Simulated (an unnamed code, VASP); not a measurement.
**One calculation of MgRh, two programs**

```
CELL_PARAMETERS angstrom
3.09920 0.00000 0.00000
0.00000 3.09920 0.00000
0.00000 0.00000 3.09920
ATOMIC_POSITIONS crystal
Mg 0.95500 0.95500 0.95500
Rh 0.54500 0.54500 0.54500
```

Change from the starting cell: shortest bond scaled by 0.82, PAW files.

Alike in both runs: task electric field gradients; functional LDA; k mesh 10 × 10 × 10; occupations fermi-dirac, width 0.05 eV; no spin polarisation.

|  | VASP | unnamed code |
| --- | --- | --- |
| version | VASP 6.6.1 | unnamed code |
| potentials or method | VASP PAW LDA potentials, release 64 (Mg, Rh_pv) | PAW with the unnamed code's default frozen-core files, scalar-relativistic |
| plane-wave cutoff (eV) | 520 | 420 |
| valence electrons in the cell | 17 | 27 |

VASP gave:

```
pressure (GPa)                                                : 4.3
traceless stress, the component that is largest in VASP (GPa) : 8.52
rms of the force components (eV/Å)                            : 2.209
size of Vzz on the site where it differs most (V/Å²)          : 4.6
```

Q: Which values does the unnamed code return?

A: Pressure (GPa): 4.5; traceless stress, the component that is largest in VASP (GPa): 8.43; rms of the force components (eV/Å): 2.185; size of Vzz on the site where it differs most (V/Å²): 2.2.

LDA's correlation is that of Perdew and Zunger in VASP and of Perdew and Wang (1992) in the unnamed code. Atom by atom the forces differ by 0.025 eV/Å (rms over components). VASP's potentials hold 17 valence electrons a cell and the unnamed code's 27, so a difference there can come from the potentials and not from the codes.

How long it took:

- unnamed code: 3.9 s of wall time on 1 thread of an Intel Xeon Platinum 8488C (Sapphire Rapids), started by `dft run input.yaml --threads 1 --pin off --max-ram 2048MiB --backend cpu --events-out ev --progress --plain --runs-dir out`.

Each time is that of a single run on a shared host, so it is rough. A time includes anything else that the run computed. The unnamed code was a development build.
